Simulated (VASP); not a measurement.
# Ti14CuN16 (a cell with a defect) in VASP: single point with LDA

Aim: the single point of Ti14CuN16 (a cell with a defect) with LDA.

Everything below comes from runs of VASP 6.6.1. Logs are shortened: lines on timing, memory, paths and dates and some standing lists are left out, and cuts for length are marked.

## Step 1: The cell of the first run

The cell holds a defect, 31 atoms: a = 7.355 Å, b = 7.355 Å, c = 7.355 Å, α = 109.47°, β = 109.47°, γ = 109.47°.

## Step 2: Single point, LDA

The input, INCAR:

```
PREC = Accurate
ENCUT = 520
EDIFF = 1E-6
ISMEAR = 1
SIGMA = 0.1
LREAL = Auto
LASPH = True
NELM = 120
ALGO = Normal
ISIF = 2
LWAVE = False
LCHARG = True
LELF = True
LVHAR = True
NBANDS = 150
GGA_COMPAT = False
```

The input, KPOINTS:

```
regular mesh
0
Gamma
  3 3 3
```

The input, POSCAR:

```
Ti14CuN16
1.0
   -4.2465873400      4.2465873400      4.2465873400
    4.2465873400     -4.2465873400      4.2465873400
    4.2465873400      4.2465873400     -4.2465873400
Cu Ti N
1 14 16
Direct
    0.1223720400      0.2458486800      0.1229060300
   -0.0130081400      0.2458597000      0.7434348600
    0.0080769200      0.5035472800      0.4954286700
    0.0033692600      0.7458869700      0.2428421000
    0.2370765400     -0.0119982100      0.7510330500
    0.2584603700      0.2458602800      0.5026312800
    0.2421447300      0.7458311300      0.0040051100
    0.4898439800     -0.0202810100      0.4904764700
    0.5020786900      0.2458600000      0.2591798000
    0.4949285900      0.5037068000      0.0088860800
    0.5033455300      0.7458336200      0.7428181400
    0.7503856900     -0.0118390100      0.2377329000
    0.7429247800      0.2458602000     -0.0123612400
    0.7559847900      0.5120045200      0.7566218200
    0.7421753700      0.7458881900      0.5040356900
   -0.0022342700     -0.0043891500      0.4984542200
   -0.0240059300      0.2458577000      0.2716126400
   -0.0061597300      0.4969318500     -0.0055048000
   -0.0026774000      0.7389193500      0.7419053100
    0.2516986700     -0.0053943000      0.2523587800
    0.2709247400      0.2458574500     -0.0233604700
    0.2480157700      0.4961103400      0.7487047600
    0.2481298600      0.7526843300      0.5048163100
    0.4978507300     -0.0043908700     -0.0015545700
    0.4996615000      0.2458589800      0.7466060000
    0.5029515100      0.4971140900      0.5036110400
    0.5042658000      0.7528036100      0.2488458600
    0.7427661800     -0.0052115600      0.7434218500
    0.7459797000      0.2458575600      0.5002956700
    0.7481019000      0.4961120900      0.2486966000
    0.7413097500      0.7390391100     -0.0020084300
```

Potentials or basis: VASP PAW LDA potentials, release 64 (Cu, Ti_sv, N).

Run with:

```
$ cat potpaw_LDA.64/Cu/POTCAR potpaw_LDA.64/Ti_sv/POTCAR potpaw_LDA.64/N/POTCAR > POTCAR
$ mpirun -np 1 vasp_std > vasp.out
```

OUTCAR:

```text
PREC = Accurate
   ENCUT = 520
   EDIFF = 1E-6
   ISMEAR = 1
   LREAL = Auto
   LASPH = True
   NELM = 120
   ISIF = 2

 ion  position               nearest neighbor table
   1  0.122  0.246  0.123-  21 1.77  17 1.77  13 2.63   2 2.63   9 2.63   6 2.63
   2  0.987  0.246  0.743-  29 2.06  28 2.10  18 2.10  16 2.15  22 2.15  21 2.22   1 2.63
   3  0.008  0.504  0.495-  17 1.93  23 2.04  19 2.09  30 2.12  22 2.13  29 2.23   5 2.91
   4  0.003  0.746  0.243-  20 2.07  18 2.07  23 2.13  31 2.13  30 2.17  16 2.17   7 2.87
   5  0.237  0.988  0.751-  21 1.93  19 2.04  23 2.09  16 2.12  24 2.13  25 2.23   3 2.91
   6  0.258  0.246  0.503-  25 2.06  26 2.10  20 2.10  16 2.15  22 2.15  17 2.20   1 2.63
   7  0.242  0.746  0.004-  20 2.07  18 2.07  27 2.13  19 2.13  22 2.17  24 2.17   4 2.87
   8  0.490  0.980  0.490-  27 2.05  23 2.06  28 2.09  20 2.09  25 2.18  29 2.18
   9  0.502  0.246  0.259-  29 2.06  26 2.10  20 2.10  24 2.15  30 2.15  21 2.20   1 2.63
  10  0.495  0.504  0.009-  21 1.93  27 2.04  31 2.09  22 2.12  30 2.13  25 2.23  12 2.91
  11  0.503  0.746  0.743-  26 2.07  28 2.07  31 2.13  23 2.13  24 2.17  22 2.17  15 2.87
  12  0.750  0.988  0.238-  17 1.93  31 2.04  27 2.09  24 2.12  16 2.13  29 2.23  10 2.91
  13  0.743  0.246  0.988-  25 2.06  28 2.10  18 2.10  24 2.15  30 2.15  17 2.22   1 2.63
  14  0.756  0.512  0.757-  19 2.05  31 2.06  18 2.09  26 2.09  25 2.18  29 2.18
  15  0.742  0.746  0.504-  26 2.07  28 2.07  19 2.13  27 2.13  16 2.17  30 2.17  11 2.87
  16  0.998  0.996  0.498-   5 2.12  12 2.13   2 2.15   6 2.15  15 2.17   4 2.17
  17  0.976  0.246  0.272-   1 1.77   3 1.93  12 1.93   6 2.20  13 2.22
  18  0.994  0.497  0.994-   7 2.07   4 2.07  14 2.09  13 2.10   2 2.10
  19  0.997  0.739  0.742-   5 2.04  14 2.05   3 2.09  15 2.13   7 2.13
  20  0.252  0.995  0.252-   4 2.07   7 2.07   8 2.09   6 2.10   9 2.10
  21  0.271  0.246  0.977-   1 1.77  10 1.93   5 1.93   9 2.20   2 2.22
  22  0.248  0.496  0.749-  10 2.12   3 2.13   2 2.15   6 2.15   7 2.17  11 2.17
  23  0.248  0.753  0.505-   3 2.04   8 2.06   5 2.09   4 2.13  11 2.13
  24  0.498  0.996  0.998-  12 2.12   5 2.13  13 2.15   9 2.15  11 2.17   7 2.17
  25  0.500  0.246  0.747-  13 2.06   6 2.06   8 2.18  14 2.18  10 2.23   5 2.23
  26  0.503  0.497  0.504-  11 2.07  15 2.07  14 2.09   6 2.10   9 2.10
  27  0.504  0.753  0.249-  10 2.04   8 2.05  12 2.09   7 2.13  15 2.13
  28  0.743  0.995  0.743-  15 2.07  11 2.07   8 2.09  13 2.10   2 2.10
  29  0.746  0.246  0.500-   2 2.06   9 2.06   8 2.18  14 2.18   3 2.23  12 2.23
  30  0.748  0.496  0.249-   3 2.12  10 2.13  13 2.15   9 2.15   4 2.17  15 2.17
  31  0.741  0.739  0.998-  12 2.04  14 2.06  10 2.09  11 2.13   4 2.13

  LATTYP: Found a body centered cubic cell.
 ALAT       =     8.4931746800

  Lattice vectors:

 A1 = (  -4.2465873400,   4.2465873400,   4.2465873400)
 A2 = (   4.2465873400,  -4.2465873400,   4.2465873400)
 A3 = (   4.2465873400,   4.2465873400,  -4.2465873400)

Analysis of symmetry for initial positions (statically):
=====================================================================
 Subroutine PRICEL returns:
 Original cell was already a primitive cell.

 Routine SETGRP: Setting up the symmetry group for a
 body centered cubic supercell.

 Subroutine GETGRP returns: Found  1 space group operations
 (whereof  1 operations were pure point group operations)
 out of a pool of 48 trial point group operations.

The static configuration has the point symmetry C_1 .

Analysis of symmetry for dynamics (positions and initial velocities):
=====================================================================
 Subroutine PRICEL returns:
 Original cell was already a primitive cell.

 Routine SETGRP: Setting up the symmetry group for a
 body centered cubic supercell.

 Subroutine GETGRP returns: Found  1 space group operations
 (whereof  1 operations were pure point group operations)
 out of a pool of 48 trial point group operations.

The dynamic configuration has the point symmetry C_1 .

 Subroutine INISYM returns: Found  1 space group operations
 (whereof  1 operations are pure point group operations),
 and found     1 'primitive' translations

----------------------------------------------------------------------------------------

                                     Primitive cell

  volume of cell :     306.3234

  direct lattice vectors                    reciprocal lattice vectors
    -4.246587340  4.246587340  4.246587340     0.000000000  0.117741603  0.117741603
     4.246587340 -4.246587340  4.246587340     0.117741603  0.000000000  0.117741603
     4.246587340  4.246587340 -4.246587340     0.117741603  0.117741603  0.000000000

  length of vectors
     7.355305032  7.355305032  7.355305032     0.166511772  0.166511772  0.166511772

[... 84 lines left out ...]

  Shift w.r.t. Gamma in fractional coordinates (k-lattice)
     0.000000000  0.000000000  0.000000000

 Subroutine IBZKPT returns following result:
 ===========================================

 Found     14 irreducible k-points:

 Following reciprocal coordinates:
            Coordinates               Weight
  0.000000  0.000000  0.000000      1.000000
  0.333333  0.000000  0.000000      2.000000
  0.000000  0.333333  0.000000      2.000000
  0.000000  0.000000  0.333333      2.000000
  0.333333  0.000000 -0.333333      2.000000
  0.333333 -0.333333  0.000000      2.000000
  0.000000  0.333333 -0.333333      2.000000
  0.333333  0.333333  0.000000      2.000000
  0.000000  0.333333  0.333333      2.000000
  0.333333  0.000000  0.333333      2.000000
 -0.333333 -0.333333 -0.333333      2.000000
 -0.333333  0.333333  0.333333      2.000000
  0.333333 -0.333333  0.333333      2.000000
  0.333333  0.333333 -0.333333      2.000000
   k-points           NKPTS =     14   k-points in BZ     NKDIM =     14   number of bands    NBANDS=    150
   number of dos      NEDOS =    301   number of ions     NIONS =     31
   total plane-waves  NPLWV = 175616
   dimension x,y,z NGX =    56 NGY =   56 NGZ =   56
   dimension x,y,z NGXF=   112 NGYF=  112 NGZF=  112
   ions per type =               1  14  16
   NGX,Y,Z   is equivalent  to a cutoff of  12.66, 12.66, 12.66 a.u.
   NGXF,Y,Z  is equivalent  to a cutoff of  25.31, 25.31, 25.31 a.u.
 SYSTEM =  unknown system
   PREC   = accura    normal or accurate (medium, high low for compatibility)
   ISTART =      0    job   : 0-new  1-cont  2-samecut
   ICHARG =      2    charge: 1-file 2-atom 10-const
   ISPIN  =      1    spin polarized calculation?
   LNONCOLLINEAR =      F non collinear calculations
   LSORBIT =      F    spin-orbit coupling
   LASPH  =      T    aspherical Exc in radial PAW
   ENCUT  =  520.0 eV  38.22 Ry    6.18 a.u.  13.68 13.68 13.68*2*pi/ulx,y,z
   NELM   =    120;   NELMIN=  2; NELMDL= -5     # of ELM steps
   EDIFF  = 0.1E-05   stopping-criterion for ELM
   LREAL  =      T    real-space projection
   EDIFFG = 0.1E-04   stopping-criterion for IOM
   NSW    =      0    number of steps for IOM
   IBRION =     -1    ionic relax: 0-MD 1-quasi-New 2-CG
   NFREE  =      0    steps in history (QN), initial steepest desc. (CG)
   ISIF   =      2    stress and relaxation
   ISYM   =      2    0-nonsym 1-usesym 2-fastsym
   POTIM  = 0.5000    time-step for ionic-motion
   TEBEG  =    0.0;   TEEND  =   0.0 temperature during run
   PSTRESS=    0.0 pullay stress
   NELECT =     259.0000    total number of electrons
   NUPDOWN=      -1.0000    fix difference up-down
   EMIN   =  10.00;   EMAX   =-10.00  energy-range for DOS
   EFERMI =   0.00;   METHOD = LEGACY
   ISMEAR =     1;   SIGMA  =   0.10  broadening in eV -4-tet -1-fermi 0-gaus
   EFERMI_NEDOS =   21; number of points for ismear=-14 and -15
   IALGO  =     38    algorithm
   IMIX   =      4    mixing-type and parameters
     AMIX     =   0.40;   BMIX     =  1.00
     AMIX_MAG =   1.60;   BMIX_MAG =  1.00
  volume/ion in A,a.u.               =       9.88        66.68
  Fermi-wavevector in a.u.,A,eV,Ry     =   1.548037  2.925366 32.605258  2.396419
  Thomas-Fermi vector in A             =   2.653045
   LORBIT       =      0    0 simple, 1 ext, 2 COOP (PROOUT), +10 PAW based schemes
   GGA     = CA    functional components
   LHFCALC =     F    Hartree Fock is set to
   AEXX    =    0.0000 exact exchange contribution
   IVDW    =     0    specifies the selected vdW correction
   LEPSILON=     F    determine dielectric tensor
   LRPA    =     F    only Hartree local field effects (RPA)
 non-spin polarized calculation
 Methfessel and Paxton  Order N= 1 SIGMA  =   0.10
  energy-cutoff  :      520.00
  volume of cell :      306.32
 maximum number of plane-waves:      8250
   NGX = 27   NGY = 27   NGZ = 27

 number of electron     258.9999993 magnetization

 Free energy of the ion-electron system (eV)
  ---------------------------------------------------
  ext. energy  EPLUGINS =         0.00000000
  ---------------------------------------------------
  free energy    TOTEN  =      -323.92117088 eV

  energy without entropy =     -323.91851951  energy(sigma->0) =     -323.92028709

 E-fermi :   9.9131     XC(G=0): -13.0176

 val. band max:        9.9116529416   @ k =   0.3333   0.0000   0.3333
 cond. band min:       9.9486519390   @ k =   0.3333   0.3333   0.0000
 fundamental gap:      0.0369989974
 Fermi energy:         9.9130560208

 k-point     1 :       0.0000    0.0000    0.0000
  band No.  band energies     occupation
      1     -47.2587      2.00000
      2     -47.2191      2.00000
      3     -47.2094      2.00000
      4     -47.1990      2.00000
      5     -47.1885      2.00000
      6     -47.1877      2.00000
[... 2005 lines left out ...]
    140      11.1743     -0.00000
    141      11.2409     -0.00000
 [bands above 141 left out]

------------------------ aborting loop because EDIFF is reached ----------------------------------------

  FORCE on cell =-STRESS in cart. coord.  units (eV):
  Direction    XX          YY          ZZ          XY          YZ          ZX
  --------------------------------------------------------------------------------------
  -------------------------------------------------------------------------------------
  Total      -21.8643956    -23.9727474    -21.8660558      0.0049312     -0.0086153     -2.7695758
  in kB     -114.3583512   -125.3857607   -114.3670349      0.0257918     -0.0450612    -14.4858391
  external PRESSURE =    -118.0370489 kB  Pullay stress =       0.0000000 kB

 VOLUME and BASIS-vectors are now :
 -----------------------------------------------------------------------------
  energy-cutoff  :      520.00
  volume of cell :      306.32
      direct lattice vectors                 reciprocal lattice vectors
    -4.246587340  4.246587340  4.246587340     0.000000000  0.117741603  0.117741603
     4.246587340 -4.246587340  4.246587340     0.117741603  0.000000000  0.117741603
     4.246587340  4.246587340 -4.246587340     0.117741603  0.117741603  0.000000000

 POSITION                                       TOTAL-FORCE (eV/Angst)
 -----------------------------------------------------------------------------------
      1.04629     -0.00242      1.04175         0.017945     -0.005135     -0.018210
      0.00978      6.30434      2.07835         0.009020      0.034522     -0.010220
      4.20794     -0.00018      0.06878        -0.003020      0.018185     -0.019079
      4.18442     -2.12192      2.15053         0.020414     -0.000467     -0.017003
      6.37820      0.00046      2.01307         0.023454      0.016127      0.022612
      2.08096      2.18798      0.00717         0.012363      0.000592     -0.014386
[... 23 lines left out ...]
     -0.01398      2.12621      4.22755        -0.000347     -0.012832      0.001143
      4.22842      4.24770      2.04837        -0.011194      0.005611     -0.172303
 -----------------------------------------------------------------------------------
    total drift:                                0.003229     -0.020768     -0.024402

  FREE ENERGIE OF THE ION-ELECTRON SYSTEM (eV)
  ---------------------------------------------------
  free  energy   TOTEN  =      -323.9211708806 eV

  energy  without entropy=     -323.9185195118  energy(sigma->0) =     -323.92028709
```

Wall time 69 min (1 thread of Intel Xeon 8259CL, shared host); peak memory 0.61 GiB.

Results:

```yaml
Free_energy: -323.9212 eV
Pressure: -11.8 GPa
Largest_force: 0.196 eV/Å
Band_gap_on_the_k_mesh: zero (an odd number of electrons rules out a gap without spin polarisation)
```

Forces on the atoms (eV/Å):
```
Cu   0.018 -0.005 -0.018
Ti   0.009  0.035 -0.010
Ti  -0.003  0.018 -0.019
Ti   0.020  0.000 -0.017
Ti   0.023  0.016  0.023
Ti   0.012  0.001 -0.014
Ti  -0.011  0.000  0.023
Ti  -0.009 -0.007 -0.004
Ti  -0.015 -0.008  0.010
Ti  -0.027  0.018 -0.025
Ti   0.014  0.000 -0.025
Ti   0.018  0.016  0.005
Ti  -0.006  0.026  0.007
Ti   0.011 -0.010  0.011
Ti  -0.022  0.000  0.015
N    0.000 -0.007  0.000
N   -0.134 -0.034  0.135
N   -0.008 -0.192 -0.006
N   -0.167  0.005 -0.006
N    0.011  0.195  0.013
N    0.103 -0.033 -0.102
N    0.000 -0.007  0.001
N    0.173  0.006  0.012
N   -0.001 -0.013  0.001
N   -0.009 -0.009  0.009
N   -0.012  0.195 -0.010
N    0.006  0.005  0.167
N    0.007 -0.192  0.008
N    0.009 -0.011 -0.009
N    0.000 -0.013  0.001
N   -0.011  0.006 -0.172
```

Stress tensor (GPa, compression positive):
```
-11.44   0.00  -1.45
  0.00 -12.54   0.00
 -1.45   0.00 -11.44
```

Levels at points of the mesh, in eV from the Fermi level:
| k point | band 125 | band 126 | band 127 | band 128 | band 129 | band 130 | band 131 | band 132 | band 133 | band 134 |
| --- | --- | --- | --- | --- | --- | --- | --- | --- | --- | --- |
| (0.00, 0.00, 0.00) | -1.73 | -1.70 | -1.61 | -1.58 | -0.24 | 0.04 | 0.14 | 0.84 | 0.87 | 1.00 |

Caveat: an odd number of electrons without spin polarisation forces a metal; a magnetic or distorted state may lie lower.

The gap in the log of VASP goes by the Fermi energy; the results here count the filled bands.